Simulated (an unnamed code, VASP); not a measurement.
One calculation of AlGa5N6, two programs

```
CELL_PARAMETERS angstrom
3.42244 0.00000 0.00000
0.00000 3.42244 0.00000
0.00000 0.00000 14.52016
ATOMIC_POSITIONS crystal
Al 0.00000 0.00000 0.50000
Ga 0.00000 0.00000 0.83333
Ga 0.50000 0.50000 0.66667
Ga 0.50000 0.50000 0.33333
Ga 0.00000 0.00000 0.16667
Ga 0.50000 0.50000 0.00000
N 0.00000 0.00000 0.66667
N 0.50000 0.50000 0.50000
N 0.00000 0.00000 0.33333
N 0.50000 0.50000 0.16667
N 0.00000 0.00000 0.00000
N 0.50000 0.50000 0.83333
```

Alike in both runs: task single point; functional PBE; k mesh 6 × 6 × 2; occupations gaussian, width 0.1 eV; no spin polarisation.

|  | VASP | unnamed code |
| --- | --- | --- |
| version | VASP 6.6.1 | unnamed code |
| potentials or method | VASP PAW PBE potentials, release 64 (Al, Ga_d, N) | scalar-relativistic, plane waves, PAW |
| plane-wave cutoff (eV) | 520 | 420 |
| valence electrons in the cell | 98 | 98 |

|  | VASP | unnamed code | unnamed code less VASP |
| --- | --- | --- | --- |
| gap on the k mesh at the Fermi level (eV) | none | none | - |
| rms of the force components (eV/Å) | 0.098 | 0.097 | -0.0017 |

Atom by atom the forces differ by 0.002 eV/Å (rms over components). A gap of «none» marks a metal or a gap that the smearing closes. With one functional, cell and mesh, what is left measures potentials, basis and numerics.

Cost of the runs:

|  | VASP | unnamed code |
| --- | --- | --- |
| wall time | not given | 30 s |
| run on | 1 core | 1 thread |
| processor | AMD EPYC 9755 | AMD EPYC (Zen 3) |
| launch command | `mpirun -np 1 vasp_std > vasp.out` | `dft run input.yaml --threads 1 --pin off --max-ram 2560MiB --backend cpu --events-out ev --progress --plain --runs-dir out` |

Each run was timed once on a host shared with other jobs, which can slow it. A time includes anything else that the run computed. The unnamed code was a development build. These times show the scale of the cost.
